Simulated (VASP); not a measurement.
# InSb (F-43m) in VASP: a series of runs

Runs on InSb. Level: PBE. Tasks: relaxation of cell and atoms, single point.

Program: VASP 6.6.1. These are calculated values, not measurements. Logs are shortened: lines on timing, memory, paths and dates and some standing lists are left out, and cuts for length are marked.

**What was measured.**

“Electronic Structure and Epitaxy of CdTe Shells on InSb Nanowires”, 2021, arxiv:2111.05126 quotes, for a bulk crystal of InSb: band gap 0.24 eV.

The runs below are set against these values where they give the same quantity.

## (1) The cell of the first run

Symmetry: F-43m, No. 216, cubic system. The conventional cell has a = 6.478 Å, b = 6.478 Å, c = 6.478 Å, α = 90.00°, β = 90.00°, γ = 90.00°. In (site symmetry -43m) has 4 Sb at 2.81 Å within 3.7 Å. Sb (site symmetry -43m) has 4 In at 2.81 Å within 3.7 Å.

## (2) Relaxation of cell and atoms, PBE

Contents of INCAR:

```
SYSTEM = InSb
ALGO = Normal ; EDIFF = 1E-6
EDIFFG = -0.01 ; ENCUT = 600
GGA = PE ; IBRION = 2
ISIF = 3 ; ISMEAR = 0
LASPH = .True. ; LCHARG = .False.
LREAL = .False. ; LWAVE = .False.
NELM = 80 ; NSW = 100
PREC = Accurate ; SIGMA = 0.1
```

Contents of KPOINTS:

```
k-points
0
Gamma
  14 14 14
  0 0 0
```

Contents of POSCAR:

```
InSb
1.0
    0.0000000000      3.2390999800      3.2390999800
    3.2390999800      0.0000000000      3.2390999800
    3.2390999800      3.2390999800      0.0000000000
In Sb
1 1
Direct
    0.0000000000      0.0000000000      0.0000000000
    0.2500000000      0.2500000000      0.2500000000
```

Potentials or basis: VASP PAW PBE potentials, release 64 (In_d, Sb).

On the command line:

```sh
> cat potpaw_PBE.64/In_d/POTCAR potpaw_PBE.64/Sb/POTCAR > POTCAR
> mpirun -np 1 vasp_std > vasp.out
```

OUTCAR:

```text
SYSTEM = InSb
   EDIFF = 1E-6
   EDIFFG = -0.01
   ENCUT = 600
   GGA = PE
   IBRION = 2
   ISIF = 3
   ISMEAR = 0
   LASPH = .True.
   LREAL = .False.
   NELM = 80
   NSW = 100
   PREC = Accurate

 ion  position               nearest neighbor table
   1  0.000  0.000  0.000-   2 2.81   2 2.81   2 2.81   2 2.81
   2  0.250  0.250  0.250-   1 2.81   1 2.81   1 2.81   1 2.81

  LATTYP: Found a face centered cubic cell.
 ALAT       =     6.4781999600

  Lattice vectors:

 A1 = (   0.0000000000,   3.2390999800,   3.2390999800)
 A2 = (   3.2390999800,   0.0000000000,   3.2390999800)
 A3 = (   3.2390999800,   3.2390999800,   0.0000000000)

Analysis of symmetry for initial positions (statically):
=====================================================================
 Subroutine PRICEL returns:
 Original cell was already a primitive cell.

 Routine SETGRP: Setting up the symmetry group for a
 face centered cubic supercell.

 Subroutine GETGRP returns: Found 24 space group operations
 (whereof 24 operations were pure point group operations)
 out of a pool of 48 trial point group operations.

The static configuration has the point symmetry T_d .

Analysis of symmetry for dynamics (positions and initial velocities):
=====================================================================
 Subroutine PRICEL returns:
 Original cell was already a primitive cell.

 Routine SETGRP: Setting up the symmetry group for a
 face centered cubic supercell.

 Subroutine GETGRP returns: Found 24 space group operations
 (whereof 24 operations were pure point group operations)
 out of a pool of 48 trial point group operations.

The dynamic configuration has the point symmetry T_d .

 Subroutine INISYM returns: Found 24 space group operations
 (whereof 24 operations are pure point group operations),
 and found     1 'primitive' translations

----------------------------------------------------------------------------------------

                                     Primitive cell

  volume of cell :      67.9678

  direct lattice vectors                    reciprocal lattice vectors
     0.000000000  3.239099980  3.239099980    -0.154363867  0.154363867  0.154363867
     3.239099980  0.000000000  3.239099980     0.154363867 -0.154363867  0.154363867
     3.239099980  3.239099980  0.000000000     0.154363867  0.154363867 -0.154363867

  length of vectors
     4.580779122  4.580779122  4.580779122     0.267366061  0.267366061  0.267366061

  position of ions in fractional coordinates (direct lattice)
     0.000000000  0.000000000  0.000000000
     0.250000000  0.250000000  0.250000000

  ion indices of the primitive-cell ions
   primitive index   ion index
                 1           1
                 2           2

[... 70 lines left out ...]
   NELM   =     80;   NELMIN=  2; NELMDL= -5     # of ELM steps
   EDIFF  = 0.1E-05   stopping-criterion for ELM
   LREAL  =      F    real-space projection
   EDIFFG = -.1E-01   stopping-criterion for IOM
   NSW    =    100    number of steps for IOM
   IBRION =      2    ionic relax: 0-MD 1-quasi-New 2-CG
   NFREE  =      1    steps in history (QN), initial steepest desc. (CG)
   ISIF   =      3    stress and relaxation
   ISYM   =      2    0-nonsym 1-usesym 2-fastsym
   POTIM  = 0.5000    time-step for ionic-motion
   TEBEG  =    0.0;   TEEND  =   0.0 temperature during run
   PSTRESS=    0.0 pullay stress
   NELECT =      18.0000    total number of electrons
   NUPDOWN=      -1.0000    fix difference up-down
   EMIN   =  10.00;   EMAX   =-10.00  energy-range for DOS
   EFERMI =   0.00;   METHOD = LEGACY
   ISMEAR =     0;   SIGMA  =   0.10  broadening in eV -4-tet -1-fermi 0-gaus
   EFERMI_NEDOS =   21; number of points for ismear=-14 and -15
   IALGO  =     38    algorithm
   IMIX   =      4    mixing-type and parameters
     AMIX     =   0.40;   BMIX     =  1.00
     AMIX_MAG =   1.60;   BMIX_MAG =  1.00
  volume/ion in A,a.u.               =      33.98       229.33
  Fermi-wavevector in a.u.,A,eV,Ry     =   1.051311  1.986690 15.037912  1.105255
  Thomas-Fermi vector in A             =   2.186349
   LORBIT       =      0    0 simple, 1 ext, 2 COOP (PROOUT), +10 PAW based schemes
   GGA     = PE    functional components
   LHFCALC =     F    Hartree Fock is set to
   AEXX    =    0.0000 exact exchange contribution
   IVDW    =     0    specifies the selected vdW correction
   LEPSILON=     F    determine dielectric tensor
   LRPA    =     F    only Hartree local field effects (RPA)
 conjugate gradient relaxation of ions
 non-spin polarized calculation
 Gauss-broadening in eV      SIGMA  =   0.10
  energy-cutoff  :      600.00
  volume of cell :       67.97
 maximum number of plane-waves:      2285
 NGX is ok and might be reduce to    40
   NGX = 19   NGY = 19   NGZ = 19

--------------------------------------- Ionic step        1  -------------------------------------------

 number of electron      18.0000001 magnetization

 Free energy of the ion-electron system (eV)
  ---------------------------------------------------
  ext. energy  EPLUGINS =         0.00000000
  ---------------------------------------------------
  free energy    TOTEN  =        -6.90719905 eV

  energy without entropy =       -6.90709571  energy(sigma->0) =       -6.90714738

 E-fermi :   5.1793     XC(G=0):  -8.6876

 val. band max:        5.1089152044   @ k =   0.0000   0.0000   0.0000
 cond. band min:       5.6475954189   @ k =   0.5000   0.0000   0.0000
 fundamental gap:      0.5386802145
 Fermi energy:         5.1793291517

 k-point     1 :       0.0000    0.0000    0.0000
  band No.  band energies     occupation
      1      -9.4972      2.00000
      2      -9.4972      2.00000
      3      -9.4972      2.00000
      4      -9.4120      2.00000
      5      -9.4120      2.00000
      6      -5.6113      2.00000
      7       4.9216      1.99973
      8       5.1089      1.68066
      9       5.1089      1.68066
     10       5.1089      1.68065
     11       8.0692      0.00000
     12       8.0692      0.00000
     13       8.0692      0.00000
[... 439 lines left out ...]
--------------------------------------- Ionic step        3  -------------------------------------------

 number of electron      18.0000000 magnetization

 Free energy of the ion-electron system (eV)
  ---------------------------------------------------
  ext. energy  EPLUGINS =         0.00000000
  ---------------------------------------------------
  free energy    TOTEN  =        -6.95300631 eV

  energy without entropy =       -6.95289976  energy(sigma->0) =       -6.95295304

 E-fermi :   4.4620     XC(G=0):  -8.3863

 val. band max:        4.3856916352   @ k =   0.0000   0.0000   0.0000
 cond. band min:       4.8059589634   @ k =   0.5000   0.0000   0.0000
 fundamental gap:      0.4202673282
 Fermi energy:         4.4620318628

 k-point     1 :       0.0000    0.0000    0.0000
  band No.  band energies     occupation
      1     -10.0833      2.00000
      2     -10.0833      2.00000
      3     -10.0833      2.00000
      4     -10.0163      2.00000
      5     -10.0163      2.00000
      6      -5.9048      2.00000
      7       3.7993      2.00000
      8       4.3857      1.71969
      9       4.3857      1.71969
     10       4.3857      1.71969
     11       7.3516      0.00000
     12       7.3516      0.00000
     13       7.3516      0.00000
[... 397 lines left out ...]
  FREE ENERGIE OF THE ION-ELECTRON SYSTEM (eV)
  ---------------------------------------------------
  free  energy   TOTEN  =        -6.9530063135 eV

  energy  without entropy=       -6.9528997578  energy(sigma->0) =       -6.95295304

 reached required accuracy - stopping structural energy minimisation
```

OSZICAR:

```text
N       E                     dE             d eps       ncg     rms          rms(c)
DAV:   1     0.117661796935E+03    0.11766E+03   -0.88416E+03  2709   0.155E+03
[... 27 lines left out ...]
DAV:   2    -0.696579745379E+01    0.78733E-01   -0.18126E-01  3254   0.962E+00    0.669E-01
DAV:   3    -0.695339638803E+01    0.12401E-01   -0.37849E-02  3574   0.384E+00    0.351E-01
DAV:   4    -0.695316005118E+01    0.23634E-03   -0.11781E-03  2749   0.325E-01    0.233E-01
DAV:   5    -0.695300502036E+01    0.15503E-03   -0.20650E-04  3302   0.139E-01    0.979E-02
DAV:   6    -0.695300880405E+01   -0.37837E-05   -0.61493E-05  4078   0.791E-02    0.193E-02
DAV:   7    -0.695300676081E+01    0.20432E-05   -0.42063E-06  3144   0.311E-02    0.409E-03
DAV:   8    -0.695300631353E+01    0.44728E-06   -0.81095E-07  1977   0.137E-02
   3 F= -.69530063E+01 E0= -.69529530E+01  d E =-.458073E-01
```

CONTCAR:

```text
InSb
   1.00000000000000
     0.0000000000000000    3.3167451060161546    3.3167451060161546
     3.3167451060161546    0.0000000000000000    3.3167451060161546
     3.3167451060161546    3.3167451060161546    0.0000000000000000
  In              Sb
     1     1
Direct
     0.0000000000000000    0.0000000000000000    0.0000000000000000
     0.2500000000000000    0.2500000000000000    0.2500000000000000

  0.00000000E+00  0.00000000E+00  0.00000000E+00
  0.00000000E+00  0.00000000E+00  0.00000000E+00
```

Run time: 2 min. Hardware: 1 thread of Intel Xeon 6975P-C (Granite Rapids), shared host; peak memory 0.33 GiB.

Results:

| Item | Value |
| --- | --- |
| Free energy | -6.9530 eV |
| Relaxed volume | 36.49 Å³/atom |
| Relaxed cell | a = 4.691 Å, b = 4.691 Å, c = 4.691 Å, α = 60.00°, β = 60.00°, γ = 60.00° |
| Space group after relaxing (to 0.1 Å) | F-43m (No. 216) |
| Energy gained by relaxing | 22.9 meV/atom |
| Ionic steps | 3 |
| Pressure after relaxing | 0.0 GPa |
| Band gap on the k mesh | zero (filled and empty bands touch) |

The path:
| step | energy change (eV) | largest force (eV/Å) | pressure (GPa) | volume (Å³) |
| --- | --- | --- | --- | --- |
| 1 | 0.0000 | 0.0000 | 3.13 | 67.97 |
| 2 | -0.0413 | 0.0000 | -0.82 | 74.72 |
| 3 | -0.0458 | 0.0000 | 0.02 | 72.97 |

Final structure:
```
CELL_PARAMETERS angstrom
0.00000 3.31675 3.31675
3.31675 0.00000 3.31675
3.31675 3.31675 0.00000
ATOMIC_POSITIONS crystal
In 0.00000 0.00000 0.00000
Sb 0.25000 0.25000 0.25000
```

Levels at points of the mesh, in eV from the Fermi level:
| k point | band 5 | band 6 | band 7 | band 8 | band 9 | band 10 | band 11 | band 12 | band 13 |
| --- | --- | --- | --- | --- | --- | --- | --- | --- | --- |
| (0.00, 0.00, 0.00) | -14.48 | -10.37 | -0.66 | -0.08 | -0.08 | -0.08 | 2.89 | 2.89 | 2.89 |
| (0.50, 0.00, 0.00) | -14.48 | -9.17 | -5.38 | -0.98 | -0.98 | 0.34 | 3.72 | 3.72 | 6.04 |
| (0.50, 0.50, 0.00) | -14.47 | -8.65 | -5.70 | -2.11 | -2.11 | 1.28 | 1.39 | 7.66 | 7.66 |

Caveat: semilocal functionals underestimate gaps, so a narrow gap can read as zero; spin-orbit coupling is left out, which moves the levels of the heavy elements.

[end of part 1 of 2]
